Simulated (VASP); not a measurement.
# Be (P6_3/mmc) in VASP: single point with LDA

Aim: the single point of Be with LDA.

All numbers are computed with VASP 6.6.1; they aren't measurements. Logs are shortened: lines on timing, memory, paths and dates and some standing lists are left out, and cuts for length are marked.

**1. The cell of the first run**

Symmetry: P6_3/mmc, No. 194, hexagonal system. The conventional cell has a = 2.228 Å, b = 2.228 Å, c = 3.512 Å, α = 90.00°, β = 90.00°, γ = 120.00°. Be (site symmetry -6m2) has 12 Be at 2.18 to 2.23 Å within 2.9 Å.

**2. Single point, LDA**

The input, INCAR:

```
PREC     = Accurate       # precision mode
ENCUT    = 600            # plane-wave cutoff, eV
EDIFF    = 1E-6           # SCF threshold, eV
ISMEAR   = 1              # smearing method
SIGMA    = 0.05           # smearing width, eV
LREAL    = F              # projectors in reciprocal space
LASPH    = T              # aspherical terms in the spheres
NELM     = 120            # most SCF steps
ALGO     = Normal         # electronic algorithm
ISIF     = 2              # what is computed and relaxed
LWAVE    = F              # write WAVECAR
LCHARG   = T              # write CHGCAR
LELF     = T              # ELF
LVHAR    = T            
NBANDS   = 9              # bands
GGA_COMPAT= F
```

The input, KPOINTS:

```
regular mesh
0
Gamma
  24 24 13
```

The input, POSCAR:

```
Be
1.0
    2.2280910815      0.0000000000      0.0000000000
   -1.1140455408      1.9295834786      0.0000000000
    0.0000000000      0.0000000000      3.5121476630
Be
2
Direct
    0.3333333333      0.6666666667      0.2500000000
    0.6666666667      0.3333333333      0.7500000000
```

Potentials or basis: VASP PAW LDA potentials, release 64 (Be).

Launch:

```bash
$ cat potpaw_LDA.64/Be/POTCAR > POTCAR
$ mpirun -np 1 vasp_std > vasp.out
```

OUTCAR:

```text
PREC = Accurate
   ENCUT = 600
   EDIFF = 1E-6
   ISMEAR = 1
   LREAL = F
   LASPH = T
   NELM = 120
   ISIF = 2

 ion  position               nearest neighbor table
   1  0.333  0.667  0.250-   2 2.18   2 2.18   2 2.18   2 2.18   2 2.18   2 2.18
   2  0.667  0.333  0.750-   1 2.18   1 2.18   1 2.18   1 2.18   1 2.18   1 2.18

  LATTYP: Found a hexagonal cell.
 ALAT       =     2.2280910815
 C/A-ratio  =     1.5763034519

  Lattice vectors:

 A1 = (   2.2280910815,   0.0000000000,   0.0000000000)
 A2 = (  -1.1140455408,   1.9295834786,   0.0000000000)
 A3 = (   0.0000000000,   0.0000000000,   3.5121476630)

Analysis of symmetry for initial positions (statically):
=====================================================================
 Subroutine PRICEL returns:
 Original cell was already a primitive cell.

 Routine SETGRP: Setting up the symmetry group for a
 hexagonal supercell.

 Subroutine GETGRP returns: Found 24 space group operations
 (whereof 12 operations were pure point group operations)
 out of a pool of 24 trial point group operations.

The static configuration has the point symmetry D_3d.
 The point group associated with its full space group is D_6h.

Analysis of symmetry for dynamics (positions and initial velocities):
=====================================================================
 Subroutine PRICEL returns:
 Original cell was already a primitive cell.

 Routine SETGRP: Setting up the symmetry group for a
 hexagonal supercell.

 Subroutine GETGRP returns: Found 24 space group operations
 (whereof 12 operations were pure point group operations)
 out of a pool of 24 trial point group operations.

The dynamic configuration has the point symmetry D_3d.
 The point group associated with its full space group is D_6h.

 Subroutine INISYM returns: Found 24 space group operations
 (whereof 12 operations are pure point group operations),
 and found     1 'primitive' translations

----------------------------------------------------------------------------------------

                                     Primitive cell

  volume of cell :      15.0997

  direct lattice vectors                    reciprocal lattice vectors
     2.228091082  0.000000000  0.000000000     0.448814686  0.259123280  0.000000000
    -1.114045541  1.929583479  0.000000000     0.000000000  0.518246560  0.000000000
     0.000000000  0.000000000  3.512147663     0.000000000  0.000000000  0.284726070

  length of vectors
     2.228091082  2.228091082  3.512147663     0.518246560  0.518246560  0.284726070

  position of ions in fractional coordinates (direct lattice)
     0.333333333  0.666666667  0.250000000
     0.666666667  0.333333333  0.750000000

  ion indices of the primitive-cell ions
   primitive index   ion index
                 1           1
                 2           2

----------------------------------------------------------------------------------------

 KPOINTS: regular mesh

Automatic generation of k-mesh.
 Grid dimensions read from file:
 generate k-points for:   24   24   13

 Generating k-lattice:

  Cartesian coordinates                     Fractional coordinates (reciprocal lattice)
     0.018700612  0.010796803  0.000000000     0.041666667 -0.000000000  0.000000000
     0.000000000  0.021593607  0.000000000     0.000000000  0.041666667  0.000000000
     0.000000000  0.000000000  0.021902005     0.000000000  0.000000000  0.076923077

  Length of vectors
     0.021593607  0.021593607  0.021902005

  Shift w.r.t. Gamma in fractional coordinates (k-lattice)
     0.000000000  0.000000000  0.000000000

 Subroutine IBZKPT returns following result:
 ===========================================

 Found    427 irreducible k-points:

 Following reciprocal coordinates:
            Coordinates               Weight
  0.000000  0.000000  0.000000      1.000000
  0.041667 -0.000000  0.000000      6.000000
  0.083333  0.000000  0.000000      6.000000
  0.125000  0.000000  0.000000      6.000000
  0.166667 -0.000000  0.000000      6.000000
  0.208333  0.000000  0.000000      6.000000
[... 16 lines left out ...]
  0.416667  0.041667  0.000000     12.000000
  0.458333  0.041667  0.000000     12.000000
 [... further k-points ...]
   k-points           NKPTS =    427   k-points in BZ     NKDIM =    427   number of bands    NBANDS=      9
   number of dos      NEDOS =    301   number of ions     NIONS =      2
   total plane-waves  NPLWV =   9072
   dimension x,y,z NGX =    18 NGY =   18 NGZ =   28
   dimension x,y,z NGXF=    36 NGYF=   36 NGZF=   56
   ions per type =               2
   NGX,Y,Z   is equivalent  to a cutoff of  13.43, 13.43, 13.25 a.u.
   NGXF,Y,Z  is equivalent  to a cutoff of  26.86, 26.86, 26.51 a.u.
 SYSTEM =  unknown system
   PREC   = accura    normal or accurate (medium, high low for compatibility)
   ISTART =      0    job   : 0-new  1-cont  2-samecut
   ICHARG =      2    charge: 1-file 2-atom 10-const
   ISPIN  =      1    spin polarized calculation?
   LNONCOLLINEAR =      F non collinear calculations
   LSORBIT =      F    spin-orbit coupling
   LASPH  =      T    aspherical Exc in radial PAW
   ENCUT  =  600.0 eV  44.10 Ry    6.64 a.u.   4.45  4.45  7.01*2*pi/ulx,y,z
   NELM   =    120;   NELMIN=  2; NELMDL= -5     # of ELM steps
   EDIFF  = 0.1E-05   stopping-criterion for ELM
   LREAL  =      F    real-space projection
   EDIFFG = 0.1E-04   stopping-criterion for IOM
   NSW    =      0    number of steps for IOM
   IBRION =     -1    ionic relax: 0-MD 1-quasi-New 2-CG
   NFREE  =      0    steps in history (QN), initial steepest desc. (CG)
   ISIF   =      2    stress and relaxation
   ISYM   =      2    0-nonsym 1-usesym 2-fastsym
   POTIM  = 0.5000    time-step for ionic-motion
   TEBEG  =    0.0;   TEEND  =   0.0 temperature during run
   PSTRESS=    0.0 pullay stress
   NELECT =       4.0000    total number of electrons
   NUPDOWN=      -1.0000    fix difference up-down
   EMIN   =  10.00;   EMAX   =-10.00  energy-range for DOS
   EFERMI =   0.00;   METHOD = LEGACY
   ISMEAR =     1;   SIGMA  =   0.05  broadening in eV -4-tet -1-fermi 0-gaus
   EFERMI_NEDOS =   21; number of points for ismear=-14 and -15
   IALGO  =     38    algorithm
   IMIX   =      4    mixing-type and parameters
     AMIX     =   0.40;   BMIX     =  1.00
     AMIX_MAG =   1.60;   BMIX_MAG =  1.00
  volume/ion in A,a.u.               =       7.55        50.95
  Fermi-wavevector in a.u.,A,eV,Ry     =   1.051409  1.986875 15.040712  1.105461
  Thomas-Fermi vector in A             =   2.186451
   LORBIT       =      0    0 simple, 1 ext, 2 COOP (PROOUT), +10 PAW based schemes
   GGA     = CA    functional components
   LHFCALC =     F    Hartree Fock is set to
   AEXX    =    0.0000 exact exchange contribution
   IVDW    =     0    specifies the selected vdW correction
   LEPSILON=     F    determine dielectric tensor
   LRPA    =     F    only Hartree local field effects (RPA)
 non-spin polarized calculation
 Methfessel and Paxton  Order N= 1 SIGMA  =   0.05
  energy-cutoff  :      600.00
  volume of cell :       15.10
 maximum number of plane-waves:       527
 NGX is ok and might be reduce to    18

 number of electron       4.0000000 magnetization

 Free energy of the ion-electron system (eV)
  ---------------------------------------------------
  ext. energy  EPLUGINS =         0.00000000
  ---------------------------------------------------
  free energy    TOTEN  =        -8.41761487 eV

  energy without entropy =       -8.41765312  energy(sigma->0) =       -8.41762762

 E-fermi :   7.0935     XC(G=0): -10.7739

 val. band max:        7.0900130428   @ k =   0.2917   0.2917   0.0000
 cond. band min:       7.1117653830   @ k =   0.2917   0.2917   0.0000
 fundamental gap:      0.0217523402
 Fermi energy:         7.0934577861

 k-point     1 :       0.0000    0.0000    0.0000
  band No.  band energies     occupation
      1      -4.3011      2.00000
      2       2.5320      2.00000
      3       8.5212      0.00000
      4      23.4863      0.00000
      5      23.4863      0.00000
      6      26.4073      0.00000
      7      26.4073      0.00000
      8      28.4653      0.00000
      9      35.1680      0.00000

 k-point     2 :       0.0417   -0.0000    0.0000
  band No.  band energies     occupation
      1      -4.2512      2.00000
      2       2.5994      2.00000
      3       8.5318      0.00000
      4      23.0682      0.00000
      5      23.1488      0.00000
      6      26.4191      0.00000
      7      26.5920      0.00000
      8      28.3740      0.00000
      9      34.1087      0.00000

 k-point     3 :       0.0833    0.0000    0.0000
  band No.  band energies     occupation
      1      -4.1016      2.00000
      2       2.8015      2.00000
      3       8.5616      0.00000
      4      21.9605      0.00000
      5      22.3828      0.00000
      6      26.4236      0.00000
      7      26.8817      0.00000
      8      28.0740      0.00000
      9      32.5305      0.00000

 k-point     4 :       0.1250    0.0000    0.0000
  band No.  band energies     occupation
      1      -3.8519      2.00000
      2       3.1381      2.00000
      3       8.6041      0.00000
      4      20.4480      0.00000
      5      21.4815      0.00000
      6      26.3615      0.00000
      7      26.9764      0.00000
      8      27.4888      0.00000
      9      30.8326      0.00000

 k-point     5 :       0.1667   -0.0000    0.0000
  band No.  band energies     occupation
      1      -3.5021      2.00000
      2       3.6083      2.00000
      3       8.6439      0.00000
      4      18.7772      0.00000
      5      20.5775      0.00000
      6      26.1110      0.00000
      7      26.5216      0.00000
      8      26.8172      0.00000
      9      29.2594      0.00000

 k-point     6 :       0.2083    0.0000    0.0000
  band No.  band energies     occupation
      1      -3.0521      2.00000
      2       4.2110      2.00000
      3       8.6474      0.00000
      4      17.1304      0.00000
      5      19.7291      0.00000
      6      25.1400      0.00000
      7      25.3911      0.00000
      8      26.4783      0.00000
      9      28.1897      0.00000
[... 169 lines left out ...]
 k-point    21 :       0.3333    0.0417    0.0000
  band No.  band energies     occupation
      1      -0.6650      2.00000
      2       7.2272     -0.00102
      3       7.3728     -0.00000
      4      13.6253      0.00000
      5      17.0993      0.00000
      6      18.7500      0.00000
      7      20.8892      0.00000
      8      24.9413      0.00000
      9      27.9239      0.00000

 k-point    22 :       0.3750    0.0417    0.0000
  band No.  band energies     occupation
      1       0.2040      2.00000
      2       6.2103      2.00000
      3       8.5125      0.00000
      4      13.6229      0.00000
      5      16.5882      0.00000
      6      16.9443      0.00000
      7      19.8291      0.00000
      8      24.6598      0.00000
      9      27.9363      0.00000

 k-point    23 :       0.4167    0.0417    0.0000
  band No.  band energies     occupation
      1       1.1142      2.00000
      2       5.1249      2.00000
      3       9.6978      0.00000
      4      13.8710      0.00000
      5      15.3015      0.00000
      6      16.1223      0.00000
      7      19.0579      0.00000
      8      24.4660      0.00000
      9      27.9549      0.00000

 k-point    24 :       0.4583    0.0417    0.0000
  band No.  band energies     occupation
      1       1.8984      2.00000
      2       4.2323      2.00000
      3      10.6993      0.00000
      4      14.0677      0.00000
      5      14.1511      0.00000
      6      15.7687      0.00000
      7      18.6533      0.00000
      8      24.3674      0.00000
      9      27.9671      0.00000

 [... further k-points ...]
[... 5 lines left out ...]
  --------------------------------------------------------------------------------------
  -------------------------------------------------------------------------------------
  Total        0.0436524      0.0436524      0.0400438     -0.0000000      0.0000000      0.0000000
  in kB        4.6317936      4.6317936      4.2489022     -0.0000000      0.0000000      0.0000000
  external PRESSURE =       4.5041631 kB  Pullay stress =       0.0000000 kB

 VOLUME and BASIS-vectors are now :
 -----------------------------------------------------------------------------
  energy-cutoff  :      600.00
  volume of cell :       15.10
      direct lattice vectors                 reciprocal lattice vectors
     2.228091082  0.000000000  0.000000000     0.448814686  0.259123280  0.000000000
    -1.114045541  1.929583479  0.000000000     0.000000000  0.518246560  0.000000000
     0.000000000  0.000000000  3.512147663     0.000000000  0.000000000  0.284726070

 POSITION                                       TOTAL-FORCE (eV/Angst)
 -----------------------------------------------------------------------------------
     -0.00000      1.28639      0.87804        -0.000000      0.000000      0.000000
      1.11405      0.64319      2.63411         0.000000     -0.000000      0.000000
 -----------------------------------------------------------------------------------
    total drift:                                0.000000     -0.000000      0.000000

  FREE ENERGIE OF THE ION-ELECTRON SYSTEM (eV)
  ---------------------------------------------------
  free  energy   TOTEN  =        -8.4176148747 eV

  energy  without entropy=       -8.4176531190  energy(sigma->0) =       -8.41762762
```

It used 35 s of CPU time on 1 thread of Intel(R) Xeon(R) Processor (Emerald Rapids), on a shared host.

Results:

```
Free energy            : -8.4176 eV
Pressure               : 0.5 GPa
Band gap on the k mesh : zero (bands 2 and 3 overlap by 2.10 eV)
```

Levels at points of the mesh, in eV from the Fermi level:
| k point | band 1 | band 2 | band 3 | band 4 | band 5 |
| --- | --- | --- | --- | --- | --- |
| (0.00, 0.00, 0.00) | -11.39 | -4.56 | 1.43 | 16.39 | 16.39 |
| (0.50, 0.00, 0.00) | -5.09 | -3.06 | 3.74 | 6.72 | 7.11 |

The gap in the log of VASP goes by the Fermi energy; the results here count the filled bands.